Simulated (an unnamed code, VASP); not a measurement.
MoS2: VASP beside the unnamed code

POSCAR

```
MoS2
1.0
    3.1709589632      0.0000000000      0.0000000000
   -1.5854794816      2.7461310165      0.0000000000
    0.0000000000      0.0000000000      6.7609815495
Mo S
1 2
Direct
    0.0000000000      0.0000000000      0.0000000000
    0.3333333333      0.6666666667      0.2300868647
    0.3333333333      0.6666666667      0.7699131353
```

INCAR.step1

```
ALGO = Normal
EDIFF = 1E-5
ENCUT = 400
GGA = PE
GGA_COMPAT = False
ISIF = 2
ISMEAR = 0
LASPH = True
LREAL = False
LWAVE = True
NBANDS = 20
NELM = 120
PREC = Accurate
SIGMA = 0.01
```

File INCAR.step2:

```
ALGO = Normal
EDIFF = 1E-6
ENCUT = 400
GGA = PE
GGA_COMPAT = False
HFSCREEN = 0.2079
ISIF = 2
ISMEAR = 0
ISTART = 1
LASPH = True
LCHARG = True
LELF = True
LHFCALC = True
LREAL = False
LVHAR = True
LWAVE = False
NBANDS = 20
NELM = 120
PREC = Accurate
PRECFOCK = Normal
SIGMA = 0.01
```

File KPOINTS:

```
k-points
0
Gamma
  6 6 4
```

Input for the unnamed code:

```yaml
crystal:
  lattice:
    - [3.1709589632, 0.0, 0.0]
    - [-1.5854794816, 2.7461310165, 0.0]
    - [0.0, 0.0, 6.7609815495]
  atoms:
    - { symbol: Mo, position: [0.0, 0.0, 0.0] }
    - { symbol: S, position: [0.3333333333, 0.6666666667, 0.2300868647] }
    - { symbol: S, position: [0.3333333333, 0.6666666667, 0.7699131353] }
kpoints:
  mp_grid: { grid: [6, 6, 4] }
  band_path:
    path:
      - [0.0, 0.0, 0.0]
      - [0.5, 0.0, 0.0]
      - [0.3333333333, 0.3333333333, 0.0]
      - [0.0, 0.0, 0.5]
      - [0.5, 0.0, 0.5]
      - [0.3333333333, 0.3333333333, 0.5]
    npoints: 1
hamiltonian:
  xc: hse06
scf:
  occupations: { method: fixed }
  n_extra_bands: 4
output:
  forces: true
  stress: true
  eigenvalues: true
```

Change from the starting cell: uniaxial_z strain -0.7%.

Alike in both runs: task single point; functional HSE06; k mesh 6 × 6 × 4; no spin polarisation.

|  | VASP | unnamed code |
| --- | --- | --- |
| version | VASP 6.6.1 | unnamed code |
| potentials or method | VASP PAW PBE potentials, release 64 (Mo_sv, S) | plane waves, PAW |
| plane-wave cutoff (eV) | 400 | 420 |
| occupations | gaussian, width 0.01 eV | fixed |
| valence electrons in the cell | 26 | 26 |

VASP gave:

- gap on the k mesh at the Fermi level (eV): 1.75
- pressure (GPa): -2.5
- traceless stress, the component that is largest in VASP (GPa): 0.74
- rms of the force components (eV/Å): 0.193

Q: Which values does the unnamed code return?

A: gap on the k mesh at the Fermi level (eV): 1.73; pressure (GPa): -2.1; traceless stress, the component that is largest in VASP (GPa): 0.84; rms of the force components (eV/Å): 0.181.

Atom by atom the forces differ by 0.012 eV/Å (rms over components). The unnamed code's warnings: stress exchange threshold loose, stress scf threshold loose.

Run times:

- unnamed code: 23 s of wall time on 4 threads of an Intel Xeon 6975P-C (Granite Rapids), started by `dft run input.yaml --threads 4 --pin off --max-ram 4608MiB --backend cpu --events-out ev --progress --plain --runs-dir out`.

Each time is that of a single run on a host shared with other jobs, which can slow it. A run may also have computed things that aren't shown. The unnamed code was a development build.
